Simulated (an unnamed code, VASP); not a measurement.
# Co: VASP beside the unnamed code

INCAR

```
SYSTEM = Co
ALGO = Normal
EDIFF = 1E-6
ENCUT = 520
GGA = PE
ISIF = 2
ISMEAR = -1
ISPIN = 2
LASPH = .TRUE.
LCHARG = .FALSE.
LMAXMIX = 4
LORBIT = 11
LREAL = .FALSE.
LWAVE = .FALSE.
MAGMOM = 1.745 1.745
NBANDS = 20
NELM = 150
PREC = Accurate
SIGMA = 0.05
```

KPOINTS

```
k-points
0
G
  12 12 12
  0 0 0
```

The input POSCAR:

```
Co
1.0
    0.0000000000      2.4693357588      2.4693357588
    2.4693357588      0.0000000000      2.4693357588
    2.4693357588      2.4693357588      0.0000000000
Co
2
Direct
    0.1250000000      0.1250000000      0.1250000000
    0.8750000000      0.8750000000      0.8750000000
```

Input for the unnamed code:

```yaml
crystal:
  lattice:
    - [0.0, 2.4693357588, 2.4693357588]
    - [2.4693357588, 0.0, 2.4693357588]
    - [2.4693357588, 2.4693357588, 0.0]
  atoms:
    - { symbol: Co, position: [0.125, 0.125, 0.125], spin: 1.745 }
    - { symbol: Co, position: [0.875, 0.875, 0.875], spin: 1.745 }
hamiltonian:
  xc: pbe
  pseudopotentials:
    kind: paw
    paw:
      Co: "pseudopotentials/Co.paw"
basis:
  ecutwfc: 420
  fft_grid_basis: typed
kpoints:
  mp_grid: { grid: [12, 12, 12], shift: [0, 0, 0] }
magnetization:
  spin_polarized: true
scf:
  occupations: { method: fermi_dirac, width: 0.05 }
  lower_state_search: "off"
output:
  stress: true
  write_density: true
  write_potential: true
  elf: true
  volumetric_format: npy
```

Alike in both runs: task single point; functional PBE; k mesh 12 × 12 × 12; occupations fermi-dirac, width 0.05 eV; collinear spin.

```csv
,VASP,unnamed code
version,VASP 6.6.1,unnamed code
potentials or method,"VASP PAW PBE potentials, release 64 (Co)","plane waves (420 eV) with PAW, scalar-relativistic"
plane-wave cutoff (eV),520,420
valence electrons in the cell,18,34
```

```tsv
	VASP	unnamed code	unnamed code less VASP
pressure (GPa)	1.8	10.2	+8.32
net moment per atom (μB)	0.96	1.67	+0.705
size of the moment on the site where the two differ most (μB)	0.95	1.66	+0.715
```

The net moments are unlike, so the other rows may belong to different states. Site moments also hang on the region over which each program counts them. VASP's potentials hold 18 valence electrons a cell and the unnamed code's 34, so a difference there can come from the potentials and not from the codes.

Run times:

- unnamed code: 19 s of wall time on 1 thread of an Intel Xeon Platinum 8259CL (Skylake/Cascade Lake), started by `dft run input.yaml --threads 1 --pin off --max-ram 3584MiB --backend cpu --events-out ev --progress --plain --runs-dir out`.

Each time is that of a single run on a shared host, so it is rough. A time includes anything else that the run computed. The unnamed code was a development build. These times show the scale of the cost.
